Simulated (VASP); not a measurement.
HfGa2Te3:

```
Hf Ga Te
1.0
     4.06892    0.00000    0.00000
     0.00000    4.06892    0.00000
     0.00000    0.00000    9.15923
Hf Ga Te
1 2 3
Cartesian
  2.0345 2.0345 0.0000
  2.0345 0.0000 6.4509
  0.0000 2.0345 2.7083
  2.0345 0.0000 3.2109
  0.0000 2.0345 5.9483
  0.0000 0.0000 0.0000
```

The cell was generated, and may not be a known phase.

| Item | Value |
| --- | --- |
| Program | VASP 6.6.1 |
| Task | relaxation of cell and atoms |
| Functional | PBE |
| Potentials or basis | VASP PAW PBE potentials, release 64 (Hf_pv, Ga_d, Te) |
| Cutoff | 600 eV |
| k mesh | 10 × 10 × 4 |
| Occupations | gaussian, width 0.1 eV |
| Spin | no spin polarisation |

At the start: pressure -0.1 GPa; volume 25.27 Å³/atom.

Q: How do energy, volume and symmetry change on relaxing?

A: Over 16 steps the energy falls by 24.9 meV/atom and the volume is 24.79 Å³/atom (-1.9 %); space group P-4m2 (No. 115, to 0.1 Å) before and after.

Step by step:
```
step  energy change (eV)  largest force (eV/Å)  pressure (GPa)  volume (Å³)
   1              0.0000                0.0731           -0.08       151.64
   2             -0.0174                0.0447           -0.24       151.34
   3             -0.0644                0.1132           -0.51       150.31
   4             -0.0808                0.3199           -0.07       147.67
   5             -0.0926                0.1820           -0.48       149.15
   6             -0.0954                0.2096           -0.42       148.66
   7             -0.0979                0.2288            1.08       145.06
   8             -0.1024                0.2184            0.42       146.63
   9             -0.1214                0.1784            0.19       147.32
  10             -0.1366                0.1199           -0.22       148.70
  11             -0.1459                0.0440            0.61       147.25
  12             -0.1469                0.0282            0.41       147.60
  13             -0.1445                0.0482           -0.65       150.67
  14             -0.1489                0.0370           -0.03       148.80
  15             -0.1493                0.0252           -0.01       148.77
  16             -0.1496                0.0038            0.02       148.72
```

Final structure:
```xyz
6
Lattice="4.2288 0.0000 0.0000 0.0000 4.2288 0.0000 0.0000 0.0000 8.3165" Properties=species:S:1:pos:R:3 pbc="T T T"
Hf    2.1144    2.1144    0.0000
Ga    2.1144    0.0000    5.7354
Ga    0.0000    2.1144    2.5811
Te    2.1144    0.0000    2.7972
Te    0.0000    2.1144    5.5193
Te    0.0000    0.0000    0.0000
```

Time and hardware: the PBE cell relaxation behind this (6 atoms in its input) took 72 min on one MPI rank of Intel Xeon 8259CL. Launch command: `mpirun -np 1 vasp_std > vasp.out`. The host was shared with other jobs.
